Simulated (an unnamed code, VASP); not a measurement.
# One calculation of Sc3C, two programs

File INCAR:

```
SYSTEM = Sc3C
  PREC = Accurate
  ENCUT = 600
  EDIFF = 1E-6
  ISMEAR = 0
  SIGMA = 0.1
  LREAL = .FALSE.
  LASPH = .TRUE.
  NELM = 80
  ALGO = Normal
  ISIF = 3
  LWAVE = .FALSE.
  LCHARG = .FALSE.
  GGA = PE
  IBRION = 2
  NSW = 90
  EDIFFG = -0.04
```

File KPOINTS:

```
regular mesh
0
G
  3 3 4
  0 0 0
```

POSCAR

```
Sc3C
1.0
    5.7603666579      0.0000000000      0.0000000000
   -2.8801833290      4.9886238609      0.0000000000
    0.0000000000      0.0000000000      4.6235830233
Sc C
6 2
Direct
    0.8330000000      0.6660000000      0.2500000000
    0.1670000000      0.8330000000      0.7500000000
    0.3340000000      0.1670000000      0.2500000000
    0.1670000000      0.3340000000      0.7500000000
    0.8330000000      0.1670000000      0.2500000000
    0.6660000000      0.8330000000      0.7500000000
    0.3333333333      0.6666666667      0.2500000000
    0.6666666667      0.3333333333      0.7500000000
```

Input for the unnamed code:

```yaml
crystal:
  lattice:
    - [5.7603666579, 0.0, 0.0]
    - [-2.880183329, 4.9886238609, 0.0]
    - [0.0, 0.0, 4.6235830233]
  atoms:
    - { symbol: Sc, position: [0.833, 0.666, 0.25] }
    - { symbol: Sc, position: [0.167, 0.833, 0.75] }
    - { symbol: Sc, position: [0.334, 0.167, 0.25] }
    - { symbol: Sc, position: [0.167, 0.334, 0.75] }
    - { symbol: Sc, position: [0.833, 0.167, 0.25] }
    - { symbol: Sc, position: [0.666, 0.833, 0.75] }
    - { symbol: C, position: [0.3333333333, 0.6666666667, 0.25] }
    - { symbol: C, position: [0.6666666667, 0.3333333333, 0.75] }
basis:
  ecutwfc: 420
kpoints:
  mp_grid: { grid: [3, 3, 4] }
hamiltonian:
  xc: pbe
scf:
  occupations: { method: gaussian, width: 0.1 }
  lower_state_search: "off"
output:
  forces: true
  stress: true
  eigenvalues: true
relax:
  adjacent_minimum: "off"
  f_tol: 0.04
  max_steps: 70
  cell: { stress_tol: 0.4 }
```

Alike in both runs: task relaxation of cell and atoms; functional PBE; k mesh 3 × 3 × 4; occupations gaussian, width 0.1 eV; no spin polarisation.

```csv
,VASP,unnamed code
version,VASP 6.6.1,unnamed code
potentials or method,"VASP PAW PBE potentials, release 64 (Sc_sv, C), cutoff 600 eV","scalar-relativistic, plane waves, PAW"
valence electrons in the cell,74,74
```

The unnamed code gave:

| Quantity | Value |
| --- | --- |
| gap on the k mesh at the Fermi level, each at its own relaxed structure (eV) | none |
| relaxed volume (Å³/atom) | 23.27 |
| relaxed length of the cell vector where the two differ most in proportion (Å) | 8.419 |

**Question.** Estimate VASP's values.

**Answer.** gap on the k mesh at the Fermi level, each at its own relaxed structure (eV): none; relaxed volume (Å³/atom): 22.67; relaxed length of the cell vector where the two differ most in proportion (Å): 8.290.

A gap of «none» marks a metal or a gap that the smearing closes.

The k mesh is coarse, so the values compare programs but aren't converged. Noted on VASP's run: the volume moved by over 15 %.

Time and hardware:

- unnamed code: 111 s of wall time on 1 thread of an Arm Neoverse V2, started by `dft run input.yaml --threads 1 --pin off --max-ram 2560MiB --backend cpu --events-out ev --progress --plain --runs-dir out`.

Each time is that of a single run on a host shared with other jobs, which can slow it. The unnamed code's time covers its whole relaxation, of 25 steps. The unnamed code was a development build.
